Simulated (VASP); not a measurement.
# I (I4/mmm) in VASP: notebook

Runs on I. Level: PBE. Tasks: single point.

Program: VASP 6.6.1. These are calculated values, not measurements. Logs are shortened: lines on timing, memory, paths and dates and some standing lists are left out, and cuts for length are marked.

**1. The cell of the first run**

It takes space group I4/mmm (No. 139, tetragonal). Conventional cell: a = 3.211 Å, b = 3.211 Å, c = 8.596 Å, α = 90.00°, β = 90.00°, γ = 90.00°. I (site symmetry 4/mmm) has 4 I at 3.21 Å within 4.2 Å.

**2. Single point, PBE (strained)**

Contents of INCAR:

```
SYSTEM = I
ALGO = Normal
EDIFF = 1E-7
ENCUT = 520
GGA = PE
ISIF = 2
ISMEAR = 0
LASPH = .True.
LCHARG = .True.
LELF = .True.
LREAL = .False.
LVHAR = .True.
LWAVE = .False.
NBANDS = 10
NELM = 80
PREC = Accurate
SIGMA = 0.1
```

Contents of KPOINTS:

```
k-points
0
Gamma
  18 18 18
  0 0 0
```

Contents of POSCAR:

```
I
1.0
   -1.6057132694      1.6057132694      4.2978176139
    1.6057132694     -1.6057132694      4.2978176139
    1.6057132694      1.6057132694     -4.2978176139
I
1
Direct
    0.0000000000      0.0000000000      0.0000000000
```

Potentials or basis: VASP PAW PBE potentials, release 64 (I).

On the command line:

```bash
> cat potpaw_PBE.64/I/POTCAR > POTCAR
> mpirun -np 1 vasp_std > vasp.out
```

OUTCAR:

```text
SYSTEM = I
   EDIFF = 1E-7
   ENCUT = 520
   GGA = PE
   ISIF = 2
   ISMEAR = 0
   LASPH = .True.
   LREAL = .False.
   NELM = 80
   PREC = Accurate

 ion  position               nearest neighbor table
   1  0.000  0.000  0.000-

  LATTYP: Found a body centered tetragonal cell.
 ALAT       =     3.2114265388
 C/A-ratio  =     2.6765784999

  Lattice vectors:

 A1 = (  -1.6057132694,   1.6057132694,   4.2978176139)
 A2 = (   1.6057132694,  -1.6057132694,   4.2978176139)
 A3 = (   1.6057132694,   1.6057132694,  -4.2978176139)

Analysis of symmetry for initial positions (statically):
=====================================================================
 Subroutine PRICEL returns:
 Original cell was already a primitive cell.

 Routine SETGRP: Setting up the symmetry group for a
 body centered tetragonal supercell.

 Subroutine GETGRP returns: Found 16 space group operations
 (whereof 16 operations were pure point group operations)
 out of a pool of 16 trial point group operations.

The static configuration has the point symmetry D_4h.

Analysis of symmetry for dynamics (positions and initial velocities):
=====================================================================
 Subroutine PRICEL returns:
 Original cell was already a primitive cell.

 Routine SETGRP: Setting up the symmetry group for a
 body centered tetragonal supercell.

 Subroutine GETGRP returns: Found 16 space group operations
 (whereof 16 operations were pure point group operations)
 out of a pool of 16 trial point group operations.

The dynamic configuration has the point symmetry D_4h.

 Subroutine INISYM returns: Found 16 space group operations
 (whereof 16 operations are pure point group operations),
 and found     1 'primitive' translations

----------------------------------------------------------------------------------------

                                     Primitive cell

  volume of cell :      44.3245

  direct lattice vectors                    reciprocal lattice vectors
    -1.605713269  1.605713269  4.297817614     0.000000000  0.311388097  0.116338115
     1.605713269 -1.605713269  4.297817614     0.311388097  0.000000000  0.116338115
     1.605713269  1.605713269 -4.297817614     0.311388097  0.311388097  0.000000000

  length of vectors
     4.860850383  4.860850383  4.860850383     0.332411047  0.332411047  0.440369271

  position of ions in fractional coordinates (direct lattice)
     0.000000000  0.000000000  0.000000000

  ion indices of the primitive-cell ions
   primitive index   ion index
                 1           1

----------------------------------------------------------------------------------------

 KPOINTS: k-points

Automatic generation of k-mesh.
 Grid dimensions read from file:
 generate k-points for:   18   18   18

 Generating k-lattice:

  Cartesian coordinates                     Fractional coordinates (reciprocal lattice)
     0.000000000  0.017299339  0.006463229     0.055555556 -0.000000000  0.000000000
     0.017299339  0.000000000  0.006463229    -0.000000000  0.055555556  0.000000000
     0.017299339  0.017299339  0.000000000     0.000000000  0.000000000  0.055555556

  Length of vectors
     0.018467280  0.018467280  0.024464959

  Shift w.r.t. Gamma in fractional coordinates (k-lattice)
     0.000000000  0.000000000  0.000000000

 Subroutine IBZKPT returns following result:
 ===========================================

 Found    480 irreducible k-points:

 Following reciprocal coordinates:
            Coordinates               Weight
  0.000000  0.000000  0.000000      1.000000
  0.055556  0.000000 -0.000000      8.000000
  0.111111  0.000000 -0.000000      8.000000
  0.166667  0.000000  0.000000      8.000000
  0.222222  0.000000  0.000000      8.000000
  0.277778  0.000000  0.000000      8.000000
[... 16 lines left out ...]
 -0.277778  0.055556  0.000000     16.000000
 -0.222222  0.055556  0.000000     16.000000
 [... further k-points ...]
   k-points           NKPTS =    480   k-points in BZ     NKDIM =    480   number of bands    NBANDS=     10
   number of dos      NEDOS =    301   number of ions     NIONS =      1
   total plane-waves  NPLWV =  46656
   dimension x,y,z NGX =    36 NGY =   36 NGZ =   36
   dimension x,y,z NGXF=    72 NGYF=   72 NGZF=   72
   ions per type =               1
   NGX,Y,Z   is equivalent  to a cutoff of  12.31, 12.31, 12.31 a.u.
   NGXF,Y,Z  is equivalent  to a cutoff of  24.62, 24.62, 24.62 a.u.
 SYSTEM =  I
   PREC   = accura    normal or accurate (medium, high low for compatibility)
   ISTART =      0    job   : 0-new  1-cont  2-samecut
   ICHARG =      2    charge: 1-file 2-atom 10-const
   ISPIN  =      1    spin polarized calculation?
   LNONCOLLINEAR =      F non collinear calculations
   LSORBIT =      F    spin-orbit coupling
   LASPH  =      T    aspherical Exc in radial PAW
   ENCUT  =  520.0 eV  38.22 Ry    6.18 a.u.   9.04  9.04  9.04*2*pi/ulx,y,z
   NELM   =     80;   NELMIN=  2; NELMDL= -5     # of ELM steps
   EDIFF  = 0.1E-06   stopping-criterion for ELM
   LREAL  =      F    real-space projection
   EDIFFG = 0.1E-05   stopping-criterion for IOM
   NSW    =      0    number of steps for IOM
   IBRION =     -1    ionic relax: 0-MD 1-quasi-New 2-CG
   NFREE  =      0    steps in history (QN), initial steepest desc. (CG)
   ISIF   =      2    stress and relaxation
   ISYM   =      2    0-nonsym 1-usesym 2-fastsym
   POTIM  = 0.5000    time-step for ionic-motion
   TEBEG  =    0.0;   TEEND  =   0.0 temperature during run
   PSTRESS=    0.0 pullay stress
   NELECT =       7.0000    total number of electrons
   NUPDOWN=      -1.0000    fix difference up-down
   EMIN   =  10.00;   EMAX   =-10.00  energy-range for DOS
   EFERMI =   0.00;   METHOD = LEGACY
   ISMEAR =     0;   SIGMA  =   0.10  broadening in eV -4-tet -1-fermi 0-gaus
   EFERMI_NEDOS =   21; number of points for ismear=-14 and -15
   IALGO  =     38    algorithm
   IMIX   =      4    mixing-type and parameters
     AMIX     =   0.40;   BMIX     =  1.00
     AMIX_MAG =   1.60;   BMIX_MAG =  1.00
  volume/ion in A,a.u.               =      44.32       299.12
  Fermi-wavevector in a.u.,A,eV,Ry     =   0.884897  1.672213 10.653949  0.783043
  Thomas-Fermi vector in A             =   2.005859
   LORBIT       =      0    0 simple, 1 ext, 2 COOP (PROOUT), +10 PAW based schemes
   GGA     = PE    functional components
   LHFCALC =     F    Hartree Fock is set to
   AEXX    =    0.0000 exact exchange contribution
   IVDW    =     0    specifies the selected vdW correction
   LEPSILON=     F    determine dielectric tensor
   LRPA    =     F    only Hartree local field effects (RPA)
 non-spin polarized calculation
 Gauss-broadening in eV      SIGMA  =   0.10
  energy-cutoff  :      520.00
  volume of cell :       44.32
 maximum number of plane-waves:      1212
   NGX = 19   NGY = 19   NGZ = 19

 number of electron       7.0000000 magnetization

 Free energy of the ion-electron system (eV)
  ---------------------------------------------------
  ext. energy  EPLUGINS =         0.00000000
  ---------------------------------------------------
  free energy    TOTEN  =        -1.41445731 eV

  energy without entropy =       -1.41076981  energy(sigma->0) =       -1.41261356

 E-fermi :   2.6693     XC(G=0):  -7.7784

 val. band max:        2.6636182533   @ k =  -0.3889  -0.4444   0.2778
 cond. band min:       2.6753826812   @ k =  -0.3333  -0.3889   0.2222
 fundamental gap:      0.0117644280
 Fermi energy:         2.6693122419

 k-point     1 :       0.0000    0.0000    0.0000
  band No.  band energies     occupation
      1     -11.0990      2.00000
      2       0.3263      2.00000
      3       3.6297      0.00000
      4       3.6297      0.00000
      5       6.8740      0.00000
      6      10.0533      0.00000
      7      10.7712      0.00000
      8      15.3445      0.00000
      9      15.3853      0.00000
     10      15.3853      0.00000

 k-point     2 :       0.0556    0.0000   -0.0000
  band No.  band energies     occupation
      1     -11.0668      2.00000
      2       0.3396      2.00000
      3       3.3049      0.00000
      4       3.6545      0.00000
      5       6.9576      0.00000
      6      10.2291      0.00000
      7      11.0142      0.00000
      8      14.1412      0.00000
      9      15.4302      0.00000
     10      15.8534      0.00000

 k-point     3 :       0.1111    0.0000   -0.0000
  band No.  band energies     occupation
      1     -10.9715      2.00000
      2       0.3792      2.00000
      3       2.5125      1.97342
      4       3.7270      0.00000
      5       7.1843      0.00000
      6      10.4550      0.00000
      7      11.8737      0.00000
      8      12.9135      0.00000
      9      15.5638      0.00000
     10      16.0428      0.00000

 k-point     4 :       0.1667    0.0000    0.0000
  band No.  band energies     occupation
      1     -10.8180      2.00000
      2       0.4421      2.00000
      3       1.5312      2.00000
      4       3.8416      0.00000
      5       7.5227      0.00000
      6      10.6490      0.00000
      7      11.7813      0.00000
      8      13.1958      0.00000
      9      15.7817      0.00000
     10      16.2989      0.00000

 k-point     5 :       0.2222    0.0000    0.0000
  band No.  band energies     occupation
      1     -10.6155      2.00000
      2       0.4231      2.00000
      3       0.6295      2.00000
      4       3.9886      0.00000
      5       7.9282      0.00000
      6      10.8030      0.00000
      7      10.9400      0.00000
      8      14.6428      0.00000
      9      16.0661      0.00000
     10      16.6287      0.00000

 k-point     6 :       0.2778    0.0000    0.0000
  band No.  band energies     occupation
      1     -10.3789      2.00000
      2      -0.4488      2.00000
      3       0.6621      2.00000
      4       4.1539      0.00000
      5       8.2592      0.00000
      6      10.2823      0.00000
      7      11.1572      0.00000
      8      15.8872      0.00000
      9      16.0382      0.00000
     10      16.5552      0.00000
[... 183 lines left out ...]
 k-point    21 :      -0.3889    0.0556    0.0000
  band No.  band energies     occupation
      1      -9.8795      2.00000
      2      -1.8797      2.00000
      3       0.9575      2.00000
      4       4.1718      0.00000
      5       7.9808      0.00000
      6      10.6123      0.00000
      7      12.1178      0.00000
      8      13.9098      0.00000
      9      15.7959      0.00000
     10      16.4903      0.00000

 k-point    22 :      -0.3333    0.0556   -0.0000
  band No.  band energies     occupation
      1     -10.1056      2.00000
      2      -1.2316      2.00000
      3       0.8668      2.00000
      4       4.0240      0.00000
      5       8.2595      0.00000
      6      10.0515      0.00000
      7      11.8176      0.00000
      8      14.4444      0.00000
      9      15.7058      0.00000
     10      16.9473      0.00000

 k-point    23 :      -0.2778    0.0556    0.0000
  band No.  band energies     occupation
      1     -10.3531      2.00000
      2      -0.4093      2.00000
      3       0.7580      2.00000
      4       3.8526      0.00000
      5       8.2088      0.00000
      6      10.1171      0.00000
      7      11.5273      0.00000
      8      14.9829      0.00000
      9      15.3210      0.00000
     10      16.5236      0.00000

 k-point    24 :      -0.2222    0.0556    0.0000
  band No.  band energies     occupation
      1     -10.5890      2.00000
      2       0.5003      2.00000
      3       0.6826      2.00000
      4       3.6806      0.00000
      5       7.8400      0.00000
      6      10.7880      0.00000
      7      11.2693      0.00000
      8      14.5948      0.00000
      9      14.8817      0.00000
     10      16.3700      0.00000

 [... further k-points ...]

------------------------ aborting loop because EDIFF is reached ----------------------------------------

  FORCE on cell =-STRESS in cart. coord.  units (eV):
  Direction    XX          YY          ZZ          XY          YZ          ZX
  --------------------------------------------------------------------------------------
  -------------------------------------------------------------------------------------
  Total        0.2207679      0.2207679      0.0420761      0.0000000      0.0000000      0.0000000
  in kB        7.9799933      7.9799933      1.5209048      0.0000000      0.0000000      0.0000000
  external PRESSURE =       5.8269638 kB  Pullay stress =       0.0000000 kB

 VOLUME and BASIS-vectors are now :
 -----------------------------------------------------------------------------
  energy-cutoff  :      520.00
  volume of cell :       44.32
      direct lattice vectors                 reciprocal lattice vectors
    -1.605713269  1.605713269  4.297817614     0.000000000  0.311388097  0.116338115
     1.605713269 -1.605713269  4.297817614     0.311388097  0.000000000  0.116338115
     1.605713269  1.605713269 -4.297817614     0.311388097  0.311388097  0.000000000

 POSITION                                       TOTAL-FORCE (eV/Angst)
 -----------------------------------------------------------------------------------
      0.00000      0.00000      0.00000        -0.000000     -0.000000      0.000000
 -----------------------------------------------------------------------------------
    total drift:                                0.000000      0.000000     -0.000000

  FREE ENERGIE OF THE ION-ELECTRON SYSTEM (eV)
  ---------------------------------------------------
  free  energy   TOTEN  =        -1.4144573138 eV

  energy  without entropy=       -1.4107698141  energy(sigma->0) =       -1.41261356
```

Run time: 3.1 min. Hardware: 1 thread of AMD EPYC 9R45 (Zen 5), shared host; peak memory 0.32 GiB.

What came out:

```
Free energy            : -1.4145 eV
Pressure               : 0.6 GPa
Band gap on the k mesh : zero (an odd number of electrons rules out a gap without spin polarisation)
```

Caveat: the cell differs from its parent crystal (strained); spin-orbit coupling is left out, which moves the levels of the heavy elements; an odd number of electrons without spin polarisation forces a metal; a magnetic or distorted state may lie lower.

**3. Single point, PBE (strained)**

Contents of INCAR:

```
SYSTEM = I
PREC = Accurate
ENCUT = 520
EDIFF = 1E-6
ISMEAR = 0
SIGMA = 0.1
LREAL = .FALSE.
LASPH = .TRUE.
NELM = 80
ALGO = Normal
ISIF = 2
LWAVE = .FALSE.
LCHARG = .FALSE.
GGA = PE
NBANDS = 10
```

Contents of KPOINTS:

```
regular mesh
0
G
  18 18 18
  0 0 0
```

Contents of POSCAR:

```
I
1.0
   -1.6360243949      1.6360243949      4.4417122358
    1.6360243949     -1.6360243949      4.4417122358
    1.6360243949      1.6360243949     -4.4417122358
I
1
Direct
    0.0000000000      0.0000000000      0.0000000000
```

Potentials or basis: VASP PAW PBE potentials, release 64 (I).

On the command line:

```bash
> cat potpaw_PBE.64/I/POTCAR > POTCAR
> mpirun -np 1 vasp_std > vasp.out
```

Run time: 3.2 min. Hardware: 1 thread of AMD EPYC 9R45 (Zen 5), shared host; peak memory 0.36 GiB.

It converged, with:

```yaml
Free_energy: -1.4138 eV
Pressure: -0.6 GPa
Band_gap_on_the_k_mesh: zero (an odd number of electrons rules out a gap without spin polarisation)
```

Stress tensor (GPa, compression positive):
```
-0.99  0.00  0.00
 0.00 -0.99  0.00
 0.00  0.00  0.06
```

Levels at points of the mesh, in eV from the Fermi level:
```tsv
k point	band 2	band 3	band 4	band 5	band 6	band 7
(0.00, 0.00, 0.00)	-2.17	0.88	0.88	4.35	7.47	7.98
(0.50, 0.00, 0.00)	-4.74	-1.51	1.74	5.17	9.39	9.70
(0.50, 0.50, 0.00)	-3.66	-3.54	-0.43	4.30	6.81	9.12
(0.50, 0.50, 0.50)	-3.28	0.80	0.80	7.24	7.54	8.86
```

Caveat: the cell differs from its parent crystal (strained); spin-orbit coupling is left out, which moves the levels of the heavy elements; an odd number of electrons without spin polarisation forces a metal; a magnetic or distorted state may lie lower.

The gap in the log of VASP goes by the Fermi energy; the results here count the filled bands.